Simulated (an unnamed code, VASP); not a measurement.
## MnCrSe3 in VASP and in the unnamed code

```xyz
5
Lattice="4.8464 0.0000 0.0000 0.0000 4.8464 0.0000 0.0000 0.0000 4.8464" Properties=species:S:1:pos:R:3 pbc="T T T"
Mn    2.4232    2.4232    2.4232
Cr    0.0000    0.0000    0.0000
Se    2.4232    0.0000    0.0000
Se    0.0000    2.4232    0.0000
Se    0.0000    0.0000    2.4232
```

Change from the starting cell: species swapped into the RbCuBr3 type (Pm-3m, No. 221).

Alike in both runs: functional PBE; k mesh 4 × 4 × 4; occupations gaussian, width 0.1 eV; collinear spin.

The unnamed code relaxed the structure, and its values are those at the end. VASP's run is a single point on that final structure, the one shown.

|  | VASP | unnamed code |
| --- | --- | --- |
| version | VASP 6.6.1 | unnamed code |
| potentials or method | VASP PAW PBE potentials, release 64 (Mn_pv, Cr_pv, Se), cutoff 500 eV | scalar-relativistic, plane waves, PAW |
| valence electrons in the cell | 43 | 77 |

```tsv
	VASP	unnamed code	unnamed code less VASP
gap on the k mesh at the Fermi level (eV)	none	none	-
pressure (GPa)	0.2	0.1	-0.06
net moment per atom (μB)	1.48	1.47	0.000
size of the moment on the site where the two differ most (μB)	4.50	4.80	+0.293
```

Site moments also hang on the region over which each program counts them. A gap of «none» marks a metal or a gap that the smearing closes. The functional is the same, so the differences come from potentials, cutoffs and numerics. VASP's potentials hold 43 valence electrons a cell and the unnamed code's 77, so a difference there can come from the potentials and not from the codes.

Run times:

|  | VASP | unnamed code |
| --- | --- | --- |
| wall time | not given | 47 s |
| run on | 1 core | 1 thread |
| processor | AMD EPYC 7R13 | Arm Neoverse V1 |
| launch command | `mpirun -np 1 vasp_std > vasp.out` | `dft run input.yaml --threads 1 --pin off --max-ram 2048MiB --backend cpu --events-out ev --progress --plain --runs-dir out` |

Each time is that of a single run on a host shared with other jobs, which can slow it. The unnamed code's time covers its whole relaxation, of 5 steps. The unnamed code was a development build. These times show the scale of the cost.
